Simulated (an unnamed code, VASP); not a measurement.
Two plane-wave programs on Rb

INCAR

```
  ALGO = Normal
  EDIFF = 1E-6
  ENCUT = 520
  GGA = PS
  ISIF = 2
  ISMEAR = -1
  LASPH = T
  LCHARG = F
  LREAL = F
  LWAVE = F
  NBANDS = 26
  NELM = 80
  PREC = Accurate
  SIGMA = 0.1
```

File KPOINTS:

```
k-points
0
Gamma
  8 8 3
```

Contents of POSCAR:

```
Rb
1.0
    4.7680975209      0.0000000000      0.0000000000
   -2.3840487604      4.1292935808      0.0000000000
    0.0000000000      0.0000000000     15.5726065033
Rb
4
Direct
    0.0000000000      0.0000000000      0.0000000000
    0.0000000000      0.0000000000      0.5000000000
    0.3333333333      0.6666666667      0.2500000000
    0.6666666667      0.3333333333      0.7500000000
```

Input for the unnamed code:

```yaml
crystal:
  lattice:
    - [4.7680975209, 0.0, 0.0]
    - [-2.3840487604, 4.1292935808, 0.0]
    - [0.0, 0.0, 15.5726065033]
  atoms:
    - { symbol: Rb, position: [0.0, 0.0, 0.0] }
    - { symbol: Rb, position: [0.0, 0.0, 0.5] }
    - { symbol: Rb, position: [0.3333333333, 0.6666666667, 0.25] }
    - { symbol: Rb, position: [0.6666666667, 0.3333333333, 0.75] }
hamiltonian:
  xc: pbesol
  pseudopotentials:
    kind: paw
    paw:
      Rb: "pseudopotentials/Rb.paw"
basis:
  ecutwfc: 420
  fft_grid_basis: typed
kpoints:
  mp_grid: { grid: [8, 8, 3], shift: [0, 0, 0] }
magnetization:
  spin_polarized: false
scf:
  occupations: { method: fermi_dirac, width: 0.1 }
  lower_state_search: "off"
output:
  stress: true
  write_density: true
  write_potential: true
  elf: true
  volumetric_format: npy
```

Alike in both runs: task single point; functional PBEsol; k mesh 8 × 8 × 3; occupations fermi-dirac, width 0.1 eV; no spin polarisation.

|  | VASP | unnamed code |
| --- | --- | --- |
| version | VASP 6.6.1 | unnamed code |
| potentials or method | VASP PAW PBE potentials, release 64 (Rb_sv) | plane waves (420 eV) with PAW, scalar-relativistic |
| plane-wave cutoff (eV) | 520 | 420 |
| valence electrons in the cell | 36 | 36 |

```csv
,VASP,unnamed code,unnamed code less VASP
pressure (GPa),0.5,0.5,0.00
```

VASP's potentials were made for PBE, not for PBEsol, and the unnamed code warns of the same on its side. The functional is the same, so the differences come from potentials, cutoffs and numerics.

Cost of the runs:

|  | unnamed code | VASP |
| --- | --- | --- |
| wall time | 2.7 s | not given |
| run on | 2 threads | 1 core |
| processor | Intel Xeon 6975P-C (Granite Rapids) | virtual AMD Turin |
| launch command | not recorded | `mpirun -np 1 vasp_std > vasp.out` |

Each time is that of a single run on a shared host, so it is rough. A run may also have computed things that aren't shown. The unnamed code was a development build.
